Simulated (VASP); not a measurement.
The system is InGaAsP.

```
In As Ga P
1.0
     2.83000   -2.83000    0.00000
     0.00000    0.00000    5.66000
    -2.92538   -2.92538    0.00000
In As Ga P
1 1 1 1
Direct
  0.99887 0.98221 0.00517
  0.01194 0.26594 0.50882
  0.45302 0.50587 0.50698
  0.51011 0.76423 0.02591
```

Base run:

- Program: VASP 6.6.1
- Functional: LDA
- Potentials or basis: VASP PAW LDA potentials, release 64 (In_d, As, Ga_d, P)
- Cutoff: 400 eV
- k mesh: 4 × 3 × 4
- Occupations: fermi-dirac, width 0.05 eV
- Spin: no spin polarisation

Its results: band gap on the k mesh 0.22 eV; pressure 2.8 GPa; largest force 2.927 eV/Å.

Q: The run is repeated on the same cell with these changes: functional from LDA to PBEsol; potentials or basis from VASP PAW LDA potentials, release 64 (In_d, As, Ga_d, P) to VASP PAW PBE potentials, release 64 (In_d, As, Ga_d, P). What comes out?

A: Band gap on the k mesh 0.29 eV; pressure 4.7 GPa; largest force 3.010 eV/Å.

Caveats: semilocal functionals underestimate gaps, and a narrow one can read as zero; spin-orbit coupling is left out, which moves the levels of the heavy elements; forces of over 1 eV/Å act on the atoms, so gaps and moduli don't describe the material at rest (at least some runs); the cell stands under pressure (at least some runs); the PAW data sets were made with another functional, which shifts forces and pressure a little (at least some runs).

A k mesh can miss the band edges.

Wall time of the runs with 4 atoms in the input: PBEsol single point, 43 s on one MPI rank of Intel Xeon (Emerald Rapids); LDA single point, 91 s on one MPI rank of Intel Xeon 8481C. Launch command: `mpirun -np 1 vasp_std > vasp.out`. This isn't a like-for-like benchmark. The hosts were shared with other jobs, which can slow a run.
